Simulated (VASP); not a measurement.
# CrSiAu in VASP: single point with r2SCAN

Aim: the single point of CrSiAu with r2SCAN.

All numbers are computed with VASP 6.6.1; they aren't measurements. Logs are shortened: lines on timing, memory, paths and dates and some standing lists are left out, and cuts for length are marked.

## 1. The cell of the first run

The cell holds a disordered packing, 6 atoms: a = 4.798 Å, b = 4.810 Å, c = 4.645 Å, α = 110.16°, β = 94.61°, γ = 104.82°.

## 2. Single point, r2SCAN

POSCAR

```
CrSiAu
1.0
    4.6101970000     -1.3178870000     -0.1662700000
    0.0430060000      4.7354470000     -0.8415450000
   -0.4569330000     -0.8133420000      4.5503600000
Si Au Cr
2 2 2
Direct
    0.0162640000      0.2653760000      0.0673050000
    0.5160370000      0.5341240000      0.2985110000
    0.3690950000      0.3689350000      0.7274450000
    0.7962310000      0.0949540000      0.5122340000
    0.2667420000      0.9082800000      0.1763870000
    0.0315440000      0.6763050000      0.5758930000
```

INCAR.step1

```
SYSTEM = CrSiAu
PREC = Accurate
ENCUT = 520
ISMEAR = -1
SIGMA = 0.0221
LREAL = .FALSE.
LASPH = .TRUE.
NELM = 60
NBANDS = 36
GGA = PE
ALGO = Normal
EDIFF = 1E-4
LWAVE = .TRUE.
LCHARG = .FALSE.
```

INCAR.step2

```
SYSTEM = CrSiAu
PREC = Accurate
ENCUT = 520
EDIFF = 1E-7
ISMEAR = -1
SIGMA = 0.0221
LREAL = .FALSE.
LASPH = .TRUE.
NELM = 60
ALGO = Normal
ISIF = 2
LWAVE = .FALSE.
LCHARG = .FALSE.
METAGGA = R2SCAN
LMIXTAU = .TRUE.
NBANDS = 36
ISTART = 1
```

KPOINTS

```
Automatic mesh
0
Gamma
  4 4 4
  0.5 0.5 0
```

Potentials or basis: VASP PAW PBE potentials, release 64 (Si, Au, Cr_pv).

On the command line:

```bash
> cat potpaw_PBE.64/Si/POTCAR potpaw_PBE.64/Au/POTCAR potpaw_PBE.64/Cr_pv/POTCAR > POTCAR
> cp INCAR.step1 INCAR
> mpirun -np 1 vasp_std > vasp.out
> cp INCAR.step2 INCAR
> mpirun -np 1 vasp_std > vasp.out
```

OUTCAR:

```text
SYSTEM = CrSiAu
   PREC = Accurate
   ENCUT = 520
   EDIFF = 1E-7
   ISMEAR = -1
   LREAL = .FALSE.
   LASPH = .TRUE.
   NELM = 60
   ISIF = 2
   METAGGA = R2SCAN
   ISTART = 1

 ion  position               nearest neighbor table
   1  0.016  0.265  0.067-   2 2.37   4 2.47   3 2.48   6 2.48   5 2.49   4 2.67   5 2.86   6 2.99
                             2 3.10   3 3.19
   2  0.516  0.534  0.299-   1 2.37   3 2.47   3 2.48   4 2.48   6 2.50   5 2.59   5 2.77   6 2.87
                             1 3.10   4 3.15
   3  0.369  0.369  0.727-   2 2.47   2 2.48   1 2.48   5 2.65   6 2.66   4 2.66   4 2.78   5 2.90
                             6 3.11   1 3.19   6 3.38
   4  0.796  0.095  0.512-   1 2.47   2 2.48   5 2.63   6 2.63   6 2.63   3 2.66   1 2.67   3 2.78
                             5 3.00   2 3.15
   5  0.267  0.908  0.176-   1 2.49   2 2.59   4 2.63   6 2.65   3 2.65   6 2.66   2 2.77   1 2.86
                             3 2.90   4 3.00
   6  0.032  0.676  0.576-   1 2.48   2 2.50   4 2.63   4 2.63   5 2.65   3 2.66   5 2.66   2 2.87
                             1 2.99   3 3.11   3 3.38

  LATTYP: Found a triclinic cell.
 ALAT       =     5.8606915622
 B/A-ratio  =     1.4767714774
 C/A-ratio  =     1.9660795118
 COS(alpha) =     0.0061247286
 COS(beta)  =     0.4809685957
 COS(gamma) =     0.8642796845

  Lattice vectors:

 A1 = (  -4.6532030000,  -3.4175600000,   1.0078150000)
 A2 = (  -5.1101360000,  -4.2309020000,   5.5581750000)
 A3 = (  -8.3495340000,  -0.4729890000,  -7.9266350000)

Analysis of symmetry for initial positions (statically):
=====================================================================
 Subroutine PRICEL returns:
 Original cell was already a primitive cell.

 Routine SETGRP: Setting up the symmetry group for a
 triclinic supercell.

 Subroutine GETGRP returns: Found  1 space group operations
 (whereof  1 operations were pure point group operations)
 out of a pool of  2 trial point group operations.

The static configuration has the point symmetry C_1 .

Analysis of symmetry for dynamics (positions and initial velocities):
=====================================================================
 Subroutine PRICEL returns:
 Original cell was already a primitive cell.

 Routine SETGRP: Setting up the symmetry group for a
 triclinic supercell.

 Subroutine GETGRP returns: Found  1 space group operations
 (whereof  1 operations were pure point group operations)
 out of a pool of  2 trial point group operations.

The dynamic configuration has the point symmetry C_1 .

 Subroutine INISYM returns: Found  1 space group operations
 (whereof  1 operations are pure point group operations),
 and found     1 'primitive' translations

----------------------------------------------------------------------------------------

                                     Primitive cell

  volume of cell :      95.5821

  direct lattice vectors                    reciprocal lattice vectors
     4.610197000 -1.317887000 -0.166270000     0.218278491  0.001975651  0.022271980
     0.043006000  4.735447000 -0.841545000     0.064155237  0.218681883  0.045529981
    -0.456933000 -0.813342000  4.550360000     0.019840778  0.040515286  0.228996978

  length of vectors
     4.797748246  4.809834279  4.645006900     0.219420701  0.232401893  0.233398288

  position of ions in fractional coordinates (direct lattice)
     0.016264000  0.265376000  0.067305000
     0.516037000  0.534124000  0.298511000
     0.369095000  0.368935000  0.727445000
     0.796231000  0.094954000  0.512234000
     0.266742000  0.908280000  0.176387000
     0.031544000  0.676305000  0.575893000

  ion indices of the primitive-cell ions
   primitive index   ion index
                 1           1
                 2           2
                 3           3
                 4           4
                 5           5
                 6           6

----------------------------------------------------------------------------------------

 KPOINTS: Automatic mesh

Automatic generation of k-mesh.
 Grid dimensions read from file:
 generate k-points for:    4    4    4

 Generating k-lattice:

  Cartesian coordinates                     Fractional coordinates (reciprocal lattice)
     0.054569623  0.000493913  0.005567995     0.250000000  0.000000000  0.000000000
     0.016038809  0.054670471  0.011382495     0.000000000  0.250000000  0.000000000
     0.004960195  0.010128822  0.057249245    -0.000000000  0.000000000  0.250000000

  Length of vectors
     0.054855175  0.058100473  0.058349572

  Shift w.r.t. Gamma in fractional coordinates (k-lattice)
     0.500000000  0.500000000  0.000000000

 Subroutine IBZKPT returns following result:
 ===========================================

 Found     32 irreducible k-points:

 Following reciprocal coordinates:
            Coordinates               Weight
  0.125000  0.125000  0.000000      2.000000
  0.375000  0.125000 -0.000000      2.000000
 -0.375000  0.125000  0.000000      2.000000
 -0.125000  0.125000 -0.000000      2.000000
  0.125000  0.375000  0.000000      2.000000
  0.375000  0.375000  0.000000      2.000000
[... 16 lines left out ...]
 -0.375000 -0.125000  0.250000      2.000000
 -0.125000 -0.125000  0.250000      2.000000
 [... further k-points ...]
   k-points           NKPTS =     32   k-points in BZ     NKDIM =     32   number of bands    NBANDS=     36
   number of dos      NEDOS =    301   number of ions     NIONS =      6
   total plane-waves  NPLWV =  46656
   dimension x,y,z NGX =    36 NGY =   36 NGZ =   36
   dimension x,y,z NGXF=    72 NGYF=   72 NGZF=   72
   ions per type =               2   2   2
   NGX,Y,Z   is equivalent  to a cutoff of  12.47, 12.44, 12.88 a.u.
   NGXF,Y,Z  is equivalent  to a cutoff of  24.95, 24.89, 25.77 a.u.
 SYSTEM =  CrSiAu
   PREC   = accura    normal or accurate (medium, high low for compatibility)
   ISTART =      1    job   : 0-new  1-cont  2-samecut
   ICHARG =      0    charge: 1-file 2-atom 10-const
   ISPIN  =      1    spin polarized calculation?
   LNONCOLLINEAR =      F non collinear calculations
   LSORBIT =      F    spin-orbit coupling
   LASPH  =      T    aspherical Exc in radial PAW
   ENCUT  =  520.0 eV  38.22 Ry    6.18 a.u.   8.92  8.94  8.64*2*pi/ulx,y,z
   NELM   =     60;   NELMIN=  2; NELMDL=  0     # of ELM steps
   EDIFF  = 0.1E-06   stopping-criterion for ELM
   LREAL  =      F    real-space projection
   EDIFFG = 0.1E-05   stopping-criterion for IOM
   NSW    =      0    number of steps for IOM
   IBRION =     -1    ionic relax: 0-MD 1-quasi-New 2-CG
   NFREE  =      0    steps in history (QN), initial steepest desc. (CG)
   ISIF   =      2    stress and relaxation
   ISYM   =      2    0-nonsym 1-usesym 2-fastsym
   POTIM  = 0.5000    time-step for ionic-motion
   TEBEG  =    0.0;   TEEND  =   0.0 temperature during run
   PSTRESS=    0.0 pullay stress
   NELECT =      54.0000    total number of electrons
   NUPDOWN=      -1.0000    fix difference up-down
   EMIN   =  10.00;   EMAX   =-10.00  energy-range for DOS
   EFERMI =   0.00;   METHOD = LEGACY
   ISMEAR =    -1;   SIGMA  =   0.02  broadening in eV -4-tet -1-fermi 0-gaus
   EFERMI_NEDOS =   21; number of points for ismear=-14 and -15
   IALGO  =     38    algorithm
   IMIX   =      4    mixing-type and parameters
     AMIX     =   0.40;   BMIX     =  1.00
     AMIX_MAG =   1.60;   BMIX_MAG =  1.00
  volume/ion in A,a.u.               =      15.93       107.50
  Fermi-wavevector in a.u.,A,eV,Ry     =   1.353362  2.557483 24.920261  1.831588
  Thomas-Fermi vector in A             =   2.480623
   LORBIT       =      0    0 simple, 1 ext, 2 COOP (PROOUT), +10 PAW based schemes
   METAGGA = R2SCAN    functional components
   LHFCALC =     F    Hartree Fock is set to
   AEXX    =    0.0000 exact exchange contribution
   IVDW    =     0    specifies the selected vdW correction
   LEPSILON=     F    determine dielectric tensor
   LRPA    =     F    only Hartree local field effects (RPA)
 non-spin polarized calculation
  energy-cutoff  :      520.00
  volume of cell :       95.58
 maximum number of plane-waves:      2594
   NGX = 17   NGY = 17   NGZ = 17

 number of electron      54.0000007 magnetization

 Free energy of the ion-electron system (eV)
  ---------------------------------------------------
  ext. energy  EPLUGINS =         0.00000000
  ---------------------------------------------------
  free energy    TOTEN  =      -145.01234428 eV

  energy without entropy =     -145.00608363  energy(sigma->0) =     -145.00921395

 E-fermi :   8.9920     XC(G=0): -12.6437

 val. band max:        8.9514648659   @ k =   0.1250   0.1250   0.2500
 cond. band min:       9.0074466406   @ k =   0.3750  -0.1250   0.2500
 fundamental gap:      0.0559817748
 Fermi energy:         8.9919650267

 k-point     1 :       0.1250    0.1250    0.0000
  band No.  band energies     occupation
      1     -35.7986      2.00000
      2     -35.7065      2.00000
      3     -35.6924      2.00000
      4     -35.6717      2.00000
      5     -35.6409      2.00000
      6     -35.5037      2.00000
[... 28 lines left out ...]
     35      12.3459      0.00000
     36      12.5299      0.00000

 k-point     2 :       0.3750    0.1250   -0.0000
  band No.  band energies     occupation
      1     -35.7986      2.00000
      2     -35.7065      2.00000
      3     -35.6921      2.00000
      4     -35.6720      2.00000
      5     -35.6412      2.00000
      6     -35.5037      2.00000
[... 28 lines left out ...]
     35      11.9638      0.00000
     36      12.5222      0.00000
[... 817 lines left out ...]
     35      12.1029      0.00000
     36      12.5759      0.00000

 k-point    24 :      -0.1250   -0.1250    0.2500
  band No.  band energies     occupation
      1     -35.7907      2.00000
      2     -35.7169      2.00000
      3     -35.6971      2.00000
      4     -35.6712      2.00000
      5     -35.6181      2.00000
      6     -35.5201      2.00000
[... 28 lines left out ...]
     35      12.4127      0.00000
     36      12.5068      0.00000

 [... further k-points ...]

------------------------ aborting loop because EDIFF is reached ----------------------------------------

  FORCE on cell =-STRESS in cart. coord.  units (eV):
  Direction    XX          YY          ZZ          XY          YZ          ZX
  --------------------------------------------------------------------------------------
  -------------------------------------------------------------------------------------
  Total        3.1805784     -4.6612509     -1.6880499      0.2294916      0.2760189      3.1746120
  in kB       53.3138385    -78.1333288    -28.2956137      3.8468096      4.6267137     53.2138279
  external PRESSURE =     -17.7050347 kB  Pullay stress =       0.0000000 kB

 VOLUME and BASIS-vectors are now :
 -----------------------------------------------------------------------------
  energy-cutoff  :      520.00
  volume of cell :       95.58
      direct lattice vectors                 reciprocal lattice vectors
     4.610197000 -1.317887000 -0.166270000     0.218278491  0.001975651  0.022271980
     0.043006000  4.735447000 -0.841545000     0.064155237  0.218681883  0.045529981
    -0.456933000 -0.813342000  4.550360000     0.019840778  0.040515286  0.228996978

 POSITION                                       TOTAL-FORCE (eV/Angst)
 -----------------------------------------------------------------------------------
      0.05564      1.18050      0.08023        -0.647468     -0.222576      0.297312
      2.26560      1.60645      0.82304         0.373968      0.187554      0.688162
      1.38507      0.66899      2.93829         1.435501      0.019632      0.805873
      3.44081     -1.01631      2.11855        -0.386066     -0.148928     -0.704799
      1.18820      3.80611     -0.00609        -1.255572     -0.930432     -0.179035
     -0.08864      2.69264      2.04613         0.479637      1.094750     -0.907513
 -----------------------------------------------------------------------------------
    total drift:                                0.011524     -0.000044     -0.008024

  FREE ENERGIE OF THE ION-ELECTRON SYSTEM (eV)
  ---------------------------------------------------
  free  energy   TOTEN  =      -145.0123442797 eV

  energy  without entropy=     -145.0060836259  energy(sigma->0) =     -145.00921395
```

It took 7.1 min on 1 thread of AMD EPYC 7R13 (Zen 3), shared host; peak memory 0.25 GiB.

What came out:

```yaml
Free_energy: -145.0123 eV
Pressure: -1.8 GPa
Largest_force: 1.646 eV/Å
Band_gap_on_the_k_mesh: zero (bands 27 and 28 overlap by 0.08 eV)
```

Forces on the atoms (eV/Å):
```
Si  -0.647 -0.223  0.297
Si   0.374  0.188  0.688
Au   1.436  0.020  0.806
Au  -0.386 -0.149 -0.705
Cr  -1.256 -0.930 -0.179
Cr   0.480  1.095 -0.908
```

Caveat: the k points lie up to 0.37 Å⁻¹ apart; the PAW data sets were made with another functional, which shifts forces and pressure a little; spin-orbit coupling is left out, which moves the levels of the heavy elements; the run has no spin polarisation.

The gap in the log of VASP goes by the Fermi energy; the results here count the filled bands.